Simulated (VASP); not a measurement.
# CuSi16C16 (a cell with a defect) in VASP: single point with PBE

Aim: the single point of CuSi16C16 (a cell with a defect) with PBE.

Program: VASP 6.6.1. These are calculated values, not measurements. Logs are shortened: lines on timing, memory, paths and dates and some standing lists are left out, and cuts for length are marked.

**1. The cell of the first run**

The cell holds a defect, 33 atoms: a = 6.188 Å, b = 6.188 Å, c = 10.129 Å, α = 90.00°, β = 90.00°, γ = 120.00°.

**2. Single point, PBE**

INCAR reads:

```
SYSTEM = CuSi16C16
ALGO = Normal ; EDIFF = 1E-6
ENCUT = 520 ; GGA = PE
GGA_COMPAT = .False. ; ISIF = 2
ISMEAR = -1 ; LASPH = .True.
LCHARG = .True. ; LELF = .True.
LREAL = Auto ; LVHAR = .True.
LWAVE = .False. ; NBANDS = 92
NELECT = 138.0 ; NELM = 120
PREC = Accurate ; SIGMA = 0.01
```

KPOINTS reads:

```
k-points
0
Gamma
  1 1 1
  0 0 0
```

POSCAR reads:

```
CuSi16C16
1.0
    6.1882622200      0.0000000600      0.0000000000
   -3.0941311600      5.3591922600      0.0000000000
    0.0000000000      0.0000000000     10.1293014700
Si C Cu
16 16 1
Direct
    0.3266181415      0.1629807139      0.9411791157
    0.1680688383      0.3372840350      0.4385696302
    0.0240167264      0.0148981404      0.6682949481
   -0.0047079075     -0.0026530117      0.1959838006
    0.3325866668      0.6657133775      0.9450676365
    0.1683498955      0.8342016433      0.4308616949
    0.0134921087      0.5172740340      0.6841118334
    0.0013962330      0.5036878449      0.1979230262
    0.8309566364      0.1775569720      0.9780119616
    0.6697541376      0.3372543608      0.4405327468
    0.5039267800      0.0118411445      0.6763418998
    0.4959771278      0.0000169746      0.1962937924
    0.8291985335      0.6536552115      0.9471385592
    0.6643591821      0.8315674721      0.4382579602
    0.5008005605      0.4938550143      0.6893464491
    0.4968228300      0.4967239168      0.1914811210
    0.3347578634      0.1633684588      0.7496702534
    0.1648307712      0.3328453065      0.2511145519
    0.0037538794     -0.0020034736      0.4877520937
   -0.0078964422     -0.0038072901      0.0071976335
    0.3462171602      0.6760914338      0.7558445193
    0.1652501404      0.8350493457      0.2470585960
    0.0072081954      0.5113927373      0.4965112367
    0.0040467999      0.5053255917      0.0100240871
    0.8496045767      0.1849817847      0.7020265930
    0.6680291898      0.3355212638      0.2525458451
    0.4956522113     -0.0013500224      0.4929788115
    0.4938845631      0.0019689479      0.0097465753
    0.8366737780      0.6622413934      0.7518994298
    0.6601668804      0.8288691177      0.2506463064
    0.4996802953      0.5005601292      0.5037546780
    0.4947714486      0.4923286649      0.0021311440
   -0.2631085993     -0.0921502645      0.8220029806
```

Potentials or basis: VASP PAW PBE potentials, release 64 (Si, C, Cu).

Started as:

```
> cat potpaw_PBE.64/Si/POTCAR potpaw_PBE.64/C/POTCAR potpaw_PBE.64/Cu/POTCAR > POTCAR
> mpirun -np 1 vasp_gam > vasp.out
```

OUTCAR:

```text
SYSTEM = CuSi16C16
   EDIFF = 1E-6
   ENCUT = 520
   GGA = PE
   ISIF = 2
   ISMEAR = -1
   LASPH = .True.
   LREAL = Auto
   NELECT = 138.0
   NELM = 120
   PREC = Accurate

 ion  position               nearest neighbor table
   1  0.327  0.163  0.941-  32 1.87  28 1.89  20 1.91  17 1.94  13 3.07   5 3.09   5 3.10   9 3.10
                            16 3.10  15 3.11  13 3.12   4 3.13   9 3.14  12 3.14
   2  0.168  0.337  0.439-  19 1.89  23 1.89  31 1.90  18 1.90   3 2.90   8 3.02   4 3.06  16 3.06
                            14 3.06   7 3.07   6 3.08  10 3.08  15 3.10  10 3.10   6 3.12  14 3.12
   3  0.024  0.015  0.668-  19 1.83  17 1.86  25 1.88  29 2.07  33 2.20   2 2.90  15 2.96   6 2.97
                            11 2.98  14 3.02   7 3.05   7 3.15
   4  0.995  0.997  0.196-  22 1.85  30 1.88  18 1.88  20 1.91   9 2.88   6 2.98  14 3.03   2 3.06
                             8 3.07  12 3.09  16 3.09  16 3.10  12 3.10   8 3.11  13 3.12   1 3.13
   5  0.333  0.666  0.945-  24 1.88  32 1.89  28 1.92  21 1.92  33 2.51  16 3.07  13 3.08   9 3.08
                             1 3.09   1 3.10  13 3.11  12 3.11   8 3.12   9 3.14
   6  0.168  0.834  0.431-  19 1.85  23 1.85  22 1.86  27 1.86   8 2.95  12 2.95   3 2.97   4 2.98
                            11 3.07   2 3.08   7 3.08  14 3.08  10 3.08  10 3.11  14 3.11   2 3.12
   7  0.013  0.517  0.684-  25 1.79  29 1.86  23 1.90  21 1.93  11 3.05   3 3.05   2 3.07   6 3.08
                            10 3.08  15 3.09  15 3.10  11 3.14   3 3.15
   8  0.001  0.504  0.198-  22 1.84  26 1.87  18 1.87  24 1.90   9 2.83   6 2.95   2 3.02  10 3.03
                            12 3.07  13 3.07   4 3.07  16 3.09  16 3.10   4 3.11   5 3.12  12 3.12
   9  0.831  0.178  0.978-  24 1.79  28 1.84  20 1.86  33 2.16   8 2.83  12 2.85   4 2.88  13 2.97
                             5 3.08   1 3.10   1 3.14   5 3.14
  10  0.670  0.337  0.441-  27 1.89  23 1.90  31 1.90  26 1.90  11 2.96   8 3.03  12 3.06  15 3.07
                            14 3.08   7 3.08   6 3.08   2 3.08  16 3.09   2 3.10   6 3.11  14 3.11
  11  0.504  0.012  0.676-  27 1.86  25 1.87  17 1.87  21 1.97  33 2.37  10 2.96   3 2.98  15 3.00
                            14 3.03   7 3.05   6 3.07   7 3.14
  12  0.496  0.000  0.196-  22 1.85  30 1.88  26 1.89  28 1.89   9 2.85   6 2.95  14 3.04  10 3.06
                             8 3.07  16 3.07   4 3.09   4 3.10   5 3.11  16 3.12   8 3.12   1 3.14
  13  0.829  0.654  0.947-  24 1.85  32 1.88  20 1.93  29 1.98  33 2.30   9 2.97  16 3.05   8 3.07
                             1 3.07   5 3.08   5 3.11   1 3.12   4 3.12
  14  0.664  0.832  0.438-  27 1.88  19 1.89  31 1.89  30 1.90   3 3.02  11 3.03   4 3.03  12 3.04
[... 7 lines left out ...]
  19  0.004  0.998  0.488-   3 1.83   6 1.85   2 1.89  14 1.89
  20  0.992  0.996  0.007-   9 1.86   4 1.91   1 1.91  13 1.93  33 2.33
  21  0.346  0.676  0.756-   5 1.92   7 1.93  15 1.93  11 1.97  33 2.21
  22  0.165  0.835  0.247-   8 1.84  12 1.85   4 1.85   6 1.86
  23  0.007  0.511  0.497-   6 1.85   2 1.89  10 1.90   7 1.90
  24  0.004  0.505  0.010-   9 1.79  13 1.85   5 1.88   8 1.90
  25  0.850  0.185  0.702-   7 1.79  11 1.87   3 1.88  33 1.93
  26  0.668  0.336  0.253-   8 1.87  16 1.89  12 1.89  10 1.90
  27  0.496  0.999  0.493-  11 1.86   6 1.86  14 1.88  10 1.89
  28  0.494  0.002  0.010-   9 1.84  12 1.89   1 1.89   5 1.92
  29  0.837  0.662  0.752-   7 1.86  15 1.91  13 1.98  33 2.03   3 2.07
  30  0.660  0.829  0.251-  16 1.88   4 1.88  12 1.88  14 1.90
  31  0.500  0.501  0.504-  15 1.88  14 1.89   2 1.90  10 1.90
  32  0.495  0.492  0.002-   1 1.87  13 1.88   5 1.89  16 1.92
  33  0.737  0.908  0.822-  25 1.93  29 2.03   9 2.16   3 2.20  21 2.21  13 2.30  20 2.33  11 2.37
                             5 2.51  15 2.60

  LATTYP: Found a hexagonal cell.
 ALAT       =     6.1882622200
 C/A-ratio  =     1.6368571838

  Lattice vectors:

 A1 = (   6.1882622200,   0.0000000600,   0.0000000000)
 A2 = (  -3.0941311600,   5.3591922600,   0.0000000000)
 A3 = (   0.0000000000,   0.0000000000,  10.1293014700)

Analysis of symmetry for initial positions (statically):
=====================================================================
 Subroutine PRICEL returns:
 Original cell was already a primitive cell.

 Routine SETGRP: Setting up the symmetry group for a
 hexagonal supercell.

 Subroutine GETGRP returns: Found  1 space group operations
 (whereof  1 operations were pure point group operations)
 out of a pool of 24 trial point group operations.

The static configuration has the point symmetry C_1 .

Analysis of symmetry for dynamics (positions and initial velocities):
=====================================================================
 Subroutine PRICEL returns:
 Original cell was already a primitive cell.

 Routine SETGRP: Setting up the symmetry group for a
 hexagonal supercell.

 Subroutine GETGRP returns: Found  1 space group operations
 (whereof  1 operations were pure point group operations)
 out of a pool of 24 trial point group operations.

[... 92 lines left out ...]

 KPOINTS: k-points

Automatic generation of k-mesh.
 Grid dimensions read from file:
 generate k-points for:    1    1    1

 Generating k-lattice:

  Cartesian coordinates                     Fractional coordinates (reciprocal lattice)
     0.161596254  0.093297643  0.000000000     1.000000000  0.000000000  0.000000000
    -0.000000002  0.186595283  0.000000000     0.000000000  1.000000000  0.000000000
     0.000000000  0.000000000  0.098723491     0.000000000  0.000000000  1.000000000

  Length of vectors
     0.186595283  0.186595283  0.098723491

  Shift w.r.t. Gamma in fractional coordinates (k-lattice)
     0.000000000  0.000000000  0.000000000

 Subroutine IBZKPT returns following result:
 ===========================================

 Found      1 irreducible k-points:

 Following reciprocal coordinates:
            Coordinates               Weight
  0.000000  0.000000  0.000000      1.000000
   k-points           NKPTS =      1   k-points in BZ     NKDIM =      1   number of bands    NBANDS=     92
   number of dos      NEDOS =    301   number of ions     NIONS =     33
   total plane-waves  NPLWV = 184320
   dimension x,y,z NGX =    48 NGY =   48 NGZ =   80
   dimension x,y,z NGXF=    96 NGYF=   96 NGZF=  160
   ions per type =              16  16   1
   NGX,Y,Z   is equivalent  to a cutoff of  12.90, 12.90, 13.13 a.u.
   NGXF,Y,Z  is equivalent  to a cutoff of  25.79, 25.79, 26.26 a.u.
 SYSTEM =  CuSi16C16
   PREC   = accura    normal or accurate (medium, high low for compatibility)
   ISTART =      0    job   : 0-new  1-cont  2-samecut
   ICHARG =      2    charge: 1-file 2-atom 10-const
   ISPIN  =      1    spin polarized calculation?
   LNONCOLLINEAR =      F non collinear calculations
   LSORBIT =      F    spin-orbit coupling
   LASPH  =      T    aspherical Exc in radial PAW
   ENCUT  =  520.0 eV  38.22 Ry    6.18 a.u.  11.51 11.51 18.83*2*pi/ulx,y,z
   NELM   =    120;   NELMIN=  2; NELMDL= -5     # of ELM steps
   EDIFF  = 0.1E-05   stopping-criterion for ELM
   LREAL  =      T    real-space projection
   EDIFFG = 0.1E-04   stopping-criterion for IOM
   NSW    =      0    number of steps for IOM
   IBRION =     -1    ionic relax: 0-MD 1-quasi-New 2-CG
   NFREE  =      0    steps in history (QN), initial steepest desc. (CG)
   ISIF   =      2    stress and relaxation
   ISYM   =      2    0-nonsym 1-usesym 2-fastsym
   POTIM  = 0.5000    time-step for ionic-motion
   TEBEG  =    0.0;   TEEND  =   0.0 temperature during run
   PSTRESS=    0.0 pullay stress
   NELECT =     138.0000    total number of electrons
   NUPDOWN=      -1.0000    fix difference up-down
   EMIN   =  10.00;   EMAX   =-10.00  energy-range for DOS
   EFERMI =   0.00;   METHOD = LEGACY
   ISMEAR =    -1;   SIGMA  =   0.01  broadening in eV -4-tet -1-fermi 0-gaus
   EFERMI_NEDOS =   21; number of points for ismear=-14 and -15
   IALGO  =     38    algorithm
   IMIX   =      4    mixing-type and parameters
     AMIX     =   0.40;   BMIX     =  1.00
     AMIX_MAG =   1.60;   BMIX_MAG =  1.00
  volume/ion in A,a.u.               =      10.18        68.70
  Fermi-wavevector in a.u.,A,eV,Ry     =   1.216985  2.299769 20.150954  1.481053
  Thomas-Fermi vector in A             =   2.352321
   LORBIT       =      0    0 simple, 1 ext, 2 COOP (PROOUT), +10 PAW based schemes
   GGA     = PE    functional components
[... 5 lines left out ...]
 non-spin polarized calculation
  energy-cutoff  :      520.00
  volume of cell :      335.93
 maximum number of plane-waves:      4519
 NGX is ok and might be reduce to    48

 number of electron     138.0000005 magnetization

 Free energy of the ion-electron system (eV)
  ---------------------------------------------------
  ext. energy  EPLUGINS =         0.00000000
  ---------------------------------------------------
  free energy    TOTEN  =      -228.95280280 eV

  energy without entropy =     -228.95280280  energy(sigma->0) =     -228.95280280

 E-fermi :   9.3271     XC(G=0): -11.3942

 val. band max:        9.0396993282   @ k =   0.0000   0.0000   0.0000
 cond. band min:       9.9786179647   @ k =   0.0000   0.0000   0.0000
 fundamental gap:      0.9389186365
 Fermi energy:         9.3271460078

 k-point     1 :       0.0000    0.0000    0.0000
  band No.  band energies     occupation
      1      -7.0219      2.00000
      2      -5.9447      2.00000
      3      -5.7320      2.00000
      4      -3.6377      2.00000
      5      -3.6192      2.00000
      6      -3.5465      2.00000
[... 73 lines left out ...]
     80      12.8716      0.00000
     81      12.9238      0.00000
 [bands above 81 left out]

------------------------ aborting loop because EDIFF is reached ----------------------------------------

  FORCE on cell =-STRESS in cart. coord.  units (eV):
  Direction    XX          YY          ZZ          XY          YZ          ZX
  --------------------------------------------------------------------------------------
  -------------------------------------------------------------------------------------
  Total       14.6425619     19.3932843     -0.5791560     -1.7152737     -1.8087349     -2.2023220
  in kB       69.8361203     92.4941791     -2.7622223     -8.1808131     -8.6265661    -10.5037374
  external PRESSURE =      53.1893591 kB  Pullay stress =       0.0000000 kB

 VOLUME and BASIS-vectors are now :
 -----------------------------------------------------------------------------
  energy-cutoff  :      520.00
  volume of cell :      335.93
      direct lattice vectors                 reciprocal lattice vectors
     6.188262220  0.000000060  0.000000000     0.161596254  0.093297643  0.000000000
    -3.094131160  5.359192260  0.000000000    -0.000000002  0.186595283  0.000000000
     0.000000000  0.000000000 10.129301470     0.000000000  0.000000000  0.098723491

 POSITION                                       TOTAL-FORCE (eV/Angst)
 -----------------------------------------------------------------------------------
      1.51692      0.87345      9.53349         0.011810     -0.000272     -0.001415
     -0.00355      1.80757      4.44240         0.013845     -0.009963      0.019448
      0.10253      0.07984      6.76936        -0.009392      0.007747      0.134301
      3.07321      5.34497      1.98518         0.013774      0.004633     -0.043767
     -0.00167      3.56769      9.57287        -0.006541     -0.021855      0.053629
     -1.53934      4.47065      4.36433        -0.007530      0.021018      0.011534
[... 25 lines left out ...]
      1.53845      2.63848      0.02159         0.025103      0.018708      0.008011
      1.75107      4.86534      8.32632        -0.548030     -0.318095     -0.135775
 -----------------------------------------------------------------------------------
    total drift:                                0.016704      0.008381     -0.021677

  FREE ENERGIE OF THE ION-ELECTRON SYSTEM (eV)
  ---------------------------------------------------
  free  energy   TOTEN  =      -228.9528028038 eV

  energy  without entropy=     -228.9528028038  energy(sigma->0) =     -228.95280280
```

Wall time 1.9 min (1 thread of Intel Xeon (Emerald Rapids), shared host); peak memory 0.41 GiB.

Results:

| Item | Value |
| --- | --- |
| Free energy | -228.9528 eV |
| Largest force | 0.648 eV/Å |

Forces on the atoms (eV/Å):
```
Si   0.012  0.000 -0.001
Si   0.014 -0.010  0.019
Si  -0.009  0.008  0.134
Si   0.014  0.005 -0.044
Si  -0.007 -0.022  0.054
Si  -0.008  0.021  0.012
Si   0.017  0.044  0.005
Si   0.008 -0.006  0.002
Si   0.065 -0.012 -0.083
Si   0.023  0.010  0.006
Si  -0.018  0.055 -0.021
Si   0.018  0.006  0.002
Si   0.040  0.047 -0.007
Si   0.029  0.012  0.019
Si   0.030 -0.017 -0.006
Si   0.016  0.003  0.009
C    0.008  0.017  0.044
C    0.017 -0.001 -0.004
C    0.001  0.012  0.079
C    0.026  0.000 -0.098
C    0.022  0.012  0.009
C    0.007  0.006  0.001
C    0.022  0.021 -0.002
C    0.001 -0.040  0.009
C    0.000  0.105  0.013
C    0.014 -0.001  0.006
C    0.009  0.007 -0.013
C    0.035 -0.008  0.009
C    0.062  0.010 -0.016
C    0.030  0.019 -0.001
C    0.023 -0.004 -0.009
C    0.025  0.019  0.008
Cu  -0.548 -0.318 -0.136
```

Caveat: the k points lie up to 1.17 Å⁻¹ apart, too coarse for converged energies, forces and pressures; the cell carries a net charge on a neutralising background, which shifts energy and pressure; the cell is charged against a uniform background, so pressure and absolute levels hang on convention.
